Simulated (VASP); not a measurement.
As:

```
CELL_PARAMETERS angstrom
4.69391 0.00000 0.00000
-2.34695 4.06504 0.00000
0.00000 0.00000 2.87736
ATOMIC_POSITIONS crystal
As 0.00000 0.00000 0.00000
As 0.33333 0.66667 0.50000
As 0.66667 0.33333 0.50000
```

This isn't the form of As at room conditions, which is rhombohedral.

| Quantity | Value |
| --- | --- |
| Program | VASP 6.6.1 |
| Task | relaxation of cell and atoms |
| Functional | revPBE |
| Potentials or basis | VASP PAW PBE potentials, release 64 (As) |
| Cutoff | 500 eV |
| k mesh | 8 × 8 × 11 |
| Occupations | fermi-dirac, width 0.1 eV |
| Spin | no spin polarisation |

At the start: pressure 6.1 GPa; volume 18.30 Å³/atom.

**Question.** Where does the relaxation end?

**Answer.** Over 5 steps the energy falls by 35.6 meV/atom and the volume is 19.51 Å³/atom (+6.6 %); space group P6/mmm (No. 191, to 0.1 Å) before and after.

Step by step:
| step | energy change (eV) | largest force (eV/Å) | pressure (GPa) | volume (Å³) |
| --- | --- | --- | --- | --- |
| 1 | 0.0000 | 0.0000 | 6.07 | 54.90 |
| 2 | -0.0883 | 0.0000 | -2.48 | 60.57 |
| 3 | -0.0986 | 0.0000 | -0.68 | 59.08 |
| 4 | -0.1064 | 0.0000 | -0.20 | 58.65 |
| 5 | -0.1067 | 0.0000 | -0.07 | 58.54 |

Final structure:
```yaml
crystal:
  lattice:
    - [4.87609, 0.00000, 0.00000]
    - [-2.43805, 4.22282, 0.00000]
    - [0.00000, 0.00000, 2.84300]
  atoms:
    - { symbol: As, position: [0.00000, 0.00000, 0.00000] }
    - { symbol: As, position: [0.33333, 0.66667, 0.50000] }
    - { symbol: As, position: [0.66667, 0.33333, 0.50000] }
```

Caveat: the PAW data sets were made with another functional, which shifts forces and pressure a little; an odd number of electrons without spin polarisation forces a metal; a magnetic or distorted state may lie lower.

Cost: the revPBE cell relaxation behind this (3 atoms in its input) took 1.8 min (wall time) on one MPI rank of Intel Xeon 8481C. The command was `mpirun -np 1 vasp_std > vasp.out`. The host was shared, so the time is rough.
